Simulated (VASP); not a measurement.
# WCl (Cmmm) in VASP: relaxation of cell and atoms with PBE

Aim: the relaxation of cell and atoms of WCl with PBE.

Everything below comes from runs of VASP 6.6.1. Logs are shortened: lines on timing, memory, paths and dates and some standing lists are left out, and cuts for length are marked.

**1. The cell of the first run**

Symmetry: Cmmm, No. 65, orthorhombic system. The conventional cell has a = 3.477 Å, b = 5.030 Å, c = 4.782 Å, α = 90.00°, β = 90.00°, γ = 90.00°. Within 3.9 Å of W (site symmetry mmm) lie 8 Cl at 2.96 to 3.47 Å and 6 W at 3.06 to 3.48 Å. Cl (site symmetry mmm) has 8 W at 2.96 to 3.47 Å and 6 Cl at 3.06 to 3.48 Å within 3.9 Å.

The cell was generated, and may not be a known phase.

**2. Relaxation of cell and atoms, PBE**

File INCAR:

```
SYSTEM = WCl
PREC = Accurate ; ENCUT = 500
EDIFF = 1E-7 ; ISMEAR = 0
SIGMA = 0.2 ; LREAL = .False.
LASPH = .True. ; NELM = 120
ALGO = Normal ; ISIF = 3
LWAVE = .False. ; LCHARG = .False.
GGA = PE ; IBRION = 2
NSW = 36 ; EDIFFG = -0.08
GGA_COMPAT = .False. ; NELMIN = 4
```

File KPOINTS:

```
regular mesh
0
Gamma
  7 7 4
  0 0 0
```

File POSCAR:

```
WCl
1.0
    1.7382628900     -2.5147995300      0.0000000000
    1.7382628900      2.5147995300      0.0000000000
    0.0000000000      0.0000000000      4.7819173600
W Cl
1 1
Direct
    0.0000000000      0.0000000000      0.0000000000
    0.5000000000      0.5000000000      0.5000000000
```

Potentials or basis: VASP PAW PBE potentials, release 64 (W_sv, Cl).

Launch:

```console
cat potpaw_PBE.64/W_sv/POTCAR potpaw_PBE.64/Cl/POTCAR > POTCAR
mpirun -np 1 vasp_std > vasp.out
```

OUTCAR:

```text
SYSTEM = WCl
   PREC = Accurate
   ENCUT = 500
   EDIFF = 1E-7
   ISMEAR = 0
   LREAL = .False.
   LASPH = .True.
   NELM = 120
   ISIF = 3
   GGA = PE
   IBRION = 2
   NSW = 36
   EDIFFG = -0.08
   NELMIN = 4

 ion  position               nearest neighbor table
   1  0.000  0.000  0.000-   2 2.96   2 2.96   2 2.96   2 2.96
   2  0.500  0.500  0.500-   1 2.96   1 2.96   1 2.96   1 2.96

  LATTYP: Found a base centered orthorhombic cell.
 ALAT       =     3.4765257800
 B/A-ratio  =     1.4467314147
 C/A-ratio  =     1.3754873867

  Lattice vectors:

 A1 = (   1.7382628900,  -2.5147995300,   0.0000000000)
 A2 = (   1.7382628900,   2.5147995300,   0.0000000000)
 A3 = (   0.0000000000,   0.0000000000,   4.7819173600)

Analysis of symmetry for initial positions (statically):
=====================================================================
 Subroutine PRICEL returns:
 Original cell was already a primitive cell.

 Routine SETGRP: Setting up the symmetry group for a
 base centered orthorhombic supercell.

 Subroutine GETGRP returns: Found  8 space group operations
 (whereof  8 operations were pure point group operations)
 out of a pool of  8 trial point group operations.

The static configuration has the point symmetry D_2h.

Analysis of symmetry for dynamics (positions and initial velocities):
=====================================================================
 Subroutine PRICEL returns:
 Original cell was already a primitive cell.

 Routine SETGRP: Setting up the symmetry group for a
 base centered orthorhombic supercell.

 Subroutine GETGRP returns: Found  8 space group operations
 (whereof  8 operations were pure point group operations)
 out of a pool of  8 trial point group operations.

The dynamic configuration has the point symmetry D_2h.

 Subroutine INISYM returns: Found  8 space group operations
 (whereof  8 operations are pure point group operations),
 and found     1 'primitive' translations

----------------------------------------------------------------------------------------

                                     Primitive cell

  volume of cell :      41.8072

  direct lattice vectors                    reciprocal lattice vectors
     1.738262890 -2.514799530  0.000000000     0.287643488 -0.198823005  0.000000000
     1.738262890  2.514799530  0.000000000     0.287643488  0.198823005  0.000000000
     0.000000000  0.000000000  4.781917360     0.000000000  0.000000000  0.209121138

  length of vectors
     3.057085957  3.057085957  4.781917360     0.349670364  0.349670364  0.209121138

  position of ions in fractional coordinates (direct lattice)
     0.000000000  0.000000000  0.000000000
     0.500000000  0.500000000  0.500000000

  ion indices of the primitive-cell ions
   primitive index   ion index
                 1           1
                 2           2

----------------------------------------------------------------------------------------

 KPOINTS: regular mesh

Automatic generation of k-mesh.
 Grid dimensions read from file:
 generate k-points for:    7    7    4

 Generating k-lattice:

  Cartesian coordinates                     Fractional coordinates (reciprocal lattice)
     0.041091927 -0.028403286  0.000000000     0.142857143  0.000000000  0.000000000
     0.041091927  0.028403286  0.000000000     0.000000000  0.142857143  0.000000000
     0.000000000  0.000000000  0.052280284     0.000000000  0.000000000  0.250000000

  Length of vectors
     0.049952909  0.049952909  0.052280284

  Shift w.r.t. Gamma in fractional coordinates (k-lattice)
     0.000000000  0.000000000  0.000000000

 Subroutine IBZKPT returns following result:
 ===========================================

 Found     48 irreducible k-points:

 Following reciprocal coordinates:
            Coordinates               Weight
  0.000000  0.000000  0.000000      1.000000
  0.142857  0.000000  0.000000      4.000000
  0.285714  0.000000  0.000000      4.000000
  0.428571  0.000000  0.000000      4.000000
  0.142857  0.142857  0.000000      2.000000
  0.285714  0.142857  0.000000      4.000000
[... 16 lines left out ...]
  0.428571  0.142857  0.250000      8.000000
 -0.428571  0.142857  0.250000      8.000000
 [... further k-points ...]
   k-points           NKPTS =     48   k-points in BZ     NKDIM =     48   number of bands    NBANDS=     14
   number of dos      NEDOS =    301   number of ions     NIONS =      2
   total plane-waves  NPLWV =  20736
   dimension x,y,z NGX =    24 NGY =   24 NGZ =   36
   dimension x,y,z NGXF=    48 NGYF=   48 NGZF=   72
   ions per type =               1   1
   NGX,Y,Z   is equivalent  to a cutoff of  13.05, 13.05, 12.52 a.u.
   NGXF,Y,Z  is equivalent  to a cutoff of  26.10, 26.10, 25.03 a.u.
 SYSTEM =  WCl
   PREC   = accura    normal or accurate (medium, high low for compatibility)
   ISTART =      0    job   : 0-new  1-cont  2-samecut
   ICHARG =      2    charge: 1-file 2-atom 10-const
   ISPIN  =      1    spin polarized calculation?
   LNONCOLLINEAR =      F non collinear calculations
   LSORBIT =      F    spin-orbit coupling
   LASPH  =      T    aspherical Exc in radial PAW
   ENCUT  =  500.0 eV  36.75 Ry    6.06 a.u.   5.57  5.57  8.72*2*pi/ulx,y,z
   NELM   =    120;   NELMIN=  4; NELMDL= -5     # of ELM steps
   EDIFF  = 0.1E-06   stopping-criterion for ELM
   LREAL  =      F    real-space projection
   EDIFFG = -.8E-01   stopping-criterion for IOM
   NSW    =     36    number of steps for IOM
   IBRION =      2    ionic relax: 0-MD 1-quasi-New 2-CG
   NFREE  =      1    steps in history (QN), initial steepest desc. (CG)
   ISIF   =      3    stress and relaxation
   ISYM   =      2    0-nonsym 1-usesym 2-fastsym
   POTIM  = 0.5000    time-step for ionic-motion
   TEBEG  =    0.0;   TEEND  =   0.0 temperature during run
   PSTRESS=    0.0 pullay stress
   NELECT =      21.0000    total number of electrons
   NUPDOWN=      -1.0000    fix difference up-down
   EMIN   =  10.00;   EMAX   =-10.00  energy-range for DOS
   EFERMI =   0.00;   METHOD = LEGACY
   ISMEAR =     0;   SIGMA  =   0.20  broadening in eV -4-tet -1-fermi 0-gaus
   EFERMI_NEDOS =   21; number of points for ismear=-14 and -15
   IALGO  =     38    algorithm
   IMIX   =      4    mixing-type and parameters
     AMIX     =   0.40;   BMIX     =  1.00
     AMIX_MAG =   1.60;   BMIX_MAG =  1.00
  volume/ion in A,a.u.               =      20.90       141.06
  Fermi-wavevector in a.u.,A,eV,Ry     =   1.301361  2.459215 23.042000  1.693539
  Thomas-Fermi vector in A             =   2.432499
   LORBIT       =      0    0 simple, 1 ext, 2 COOP (PROOUT), +10 PAW based schemes
   GGA     = PE    functional components
   LHFCALC =     F    Hartree Fock is set to
   AEXX    =    0.0000 exact exchange contribution
   IVDW    =     0    specifies the selected vdW correction
   LEPSILON=     F    determine dielectric tensor
   LRPA    =     F    only Hartree local field effects (RPA)
 conjugate gradient relaxation of ions
 non-spin polarized calculation
 Gauss-broadening in eV      SIGMA  =   0.20
  energy-cutoff  :      500.00
  volume of cell :       41.81
 maximum number of plane-waves:      1083
   NGX = 11   NGY = 11   NGZ = 17

--------------------------------------- Ionic step        1  -------------------------------------------

 number of electron      20.9999995 magnetization

 Free energy of the ion-electron system (eV)
  ---------------------------------------------------
  ext. energy  EPLUGINS =         0.00000000
  ---------------------------------------------------
  free energy    TOTEN  =       -11.71675527 eV

  energy without entropy =      -11.65717294  energy(sigma->0) =      -11.68696411

------------------------ aborting loop because EDIFF is reached ----------------------------------------

  FORCE on cell =-STRESS in cart. coord.  units (eV):
  Direction    XX          YY          ZZ          XY          YZ          ZX
  --------------------------------------------------------------------------------------
  -------------------------------------------------------------------------------------
  Total       -7.7541518     -3.7600398     -3.3836223      0.0000000      0.0000000      0.0000000
  in kB     -297.1624903   -144.0960688   -129.6706149      0.0000000      0.0000000      0.0000000
  external PRESSURE =    -190.3097247 kB  Pullay stress =       0.0000000 kB
[... 21 lines left out ...]
  energy  without entropy=      -11.6571729396  energy(sigma->0) =      -11.68696411

--------------------------------------- Ionic step        2  -------------------------------------------

 number of electron      21.0000000 magnetization

 E-fermi :  11.4171     XC(G=0): -12.9743

 val. band max:       11.3872341949   @ k =  -0.4286   0.2857   0.0000
 cond. band min:      11.4438241674   @ k =  -0.2857   0.2857   0.2500
 fundamental gap:      0.0565899725
 Fermi energy:        11.4171292812

 k-point     1 :       0.0000    0.0000    0.0000
  band No.  band energies     occupation
      1     -62.7823      2.00000
      2     -27.4038      2.00000
      3     -26.3316      2.00000
      4     -26.0999      2.00000
      5      -8.2626      2.00000
      6       3.6147      2.00000
      7       4.7532      2.00000
      8       9.9170      2.00000
      9      10.0477      2.00000
     10      10.9284      1.99945
     11      11.4810      0.65171
     12      12.3111      0.00000
     13      13.2584      0.00000
     14      14.4645      0.00000
[... 456 lines left out ...]
  FREE ENERGIE OF THE ION-ELECTRON SYSTEM (eV)
  ---------------------------------------------------
  free  energy   TOTEN  =       -12.5219548203 eV

  energy  without entropy=      -12.4823594657  energy(sigma->0) =      -12.50215714

[... ionic steps 4 to 7 ...]

--------------------------------------- Ionic step        8  -------------------------------------------

 number of electron      21.0000000 magnetization

------------------------ aborting loop because EDIFF is reached ----------------------------------------

  FORCE on cell =-STRESS in cart. coord.  units (eV):
  Direction    XX          YY          ZZ          XY          YZ          ZX
  --------------------------------------------------------------------------------------
  -------------------------------------------------------------------------------------
  Total        1.5160635      1.9272212      1.2040820      0.0000000      0.0000000      0.0000000
  in kB       75.7752731     96.3255930     60.1819403      0.0000000      0.0000000      0.0000000
  external PRESSURE =      77.4276021 kB  Pullay stress =       0.0000000 kB
[... 57 lines left out ...]
  energy  without entropy=      -12.7307172065  energy(sigma->0) =      -12.75069516

--------------------------------------- Ionic step       10  -------------------------------------------

 number of electron      21.0000000 magnetization

 Free energy of the ion-electron system (eV)
  ---------------------------------------------------
  ext. energy  EPLUGINS =         0.00000000
  ---------------------------------------------------
  free energy    TOTEN  =       -12.82799317 eV

  energy without entropy =      -12.79084377  energy(sigma->0) =      -12.80941847

 E-fermi :   8.9598     XC(G=0): -12.0081

 val. band max:        8.9491900415   @ k =   0.2857   0.2857   0.2500
 cond. band min:       9.0506168679   @ k =   0.2857   0.1429   0.2500
 fundamental gap:      0.1014268264
 Fermi energy:         8.9597545755

 k-point     1 :       0.0000    0.0000    0.0000
  band No.  band energies     occupation
      1     -65.5542      2.00000
      2     -30.0367      2.00000
      3     -29.3207      2.00000
      4     -29.1241      2.00000
      5      -9.5384      2.00000
      6       1.9878      2.00000
      7       3.0962      2.00000
      8       6.8770      2.00000
      9       7.2958      2.00000
     10       7.4395      2.00000
     11       9.5700      0.00002
     12       9.7304      0.00000
     13      10.4608      0.00000
     14      10.6122      0.00000
[... 420 lines left out ...]
  FREE ENERGIE OF THE ION-ELECTRON SYSTEM (eV)
  ---------------------------------------------------
  free  energy   TOTEN  =       -12.8279931660 eV

  energy  without entropy=      -12.7908437675  energy(sigma->0) =      -12.80941847

 reached required accuracy - stopping structural energy minimisation
```

It took 1.8 min on 1 thread of Intel Xeon (Emerald Rapids), shared host; peak memory 0.18 GiB.

Results:

- Free energy: -12.8280 eV
- Relaxed volume: 16.85 Å³/atom
- Relaxed cell: a = 3.019 Å, b = 3.019 Å, c = 4.525 Å, α = 90.00°, β = 90.00°, γ = 125.21°
- Space group after relaxing (to 0.1 Å): Cmmm (No. 65)
- Energy gained by relaxing: 555.6 meV/atom
- Ionic steps: 10
- Pressure after relaxing: 0.1 GPa
- Band gap on the k mesh: zero (an odd number of electrons rules out a gap without spin polarisation)

The path:
```csv
step,energy change (eV),largest force (eV/Å),pressure (GPa),volume (Å³)
1,0.0000,0.0000,-19.03,41.81
2,-0.3994,0.0000,35.07,28.38
3,-0.8052,0.0000,2.08,32.91
4,-1.0104,0.0000,4.01,32.47
5,-0.8399,0.0000,17.53,31.36
6,-1.0600,0.0000,5.98,32.23
7,-1.0627,0.0000,9.13,31.94
8,-1.0706,0.0000,7.74,32.06
9,-1.0539,0.0000,-6.91,35.82
10,-1.1112,0.0000,0.12,33.70
```

Final structure:
```
W Cl
1.0
     1.38917   -2.68042    0.00000
     1.38917    2.68042    0.00000
     0.00000    0.00000    4.52523
W Cl
1 1
Direct
  0.00000 0.00000 0.00000
  0.50000 0.50000 0.50000
```

Levels at points of the mesh, in eV from the Fermi level:
| k point | band 7 | band 8 | band 9 | band 10 | band 11 | band 12 | band 13 | band 14 |
| --- | --- | --- | --- | --- | --- | --- | --- | --- |
| (0.00, 0.00, 0.00) | -5.86 | -2.08 | -1.66 | -1.52 | 0.61 | 0.77 | 1.50 | 1.65 |
| (0.00, 0.00, 0.50) | -4.21 | -2.30 | -2.23 | -1.52 | 0.65 | 1.99 | 3.32 | 5.13 |

Caveat: the volume moved by over 15 % at a fixed basis, so the end points are rough; spin-orbit coupling is left out, which moves the levels of the heavy elements; an odd number of electrons without spin polarisation forces a metal; a magnetic or distorted state may lie lower.

The gap in the log of VASP goes by the Fermi energy; the results here count the filled bands.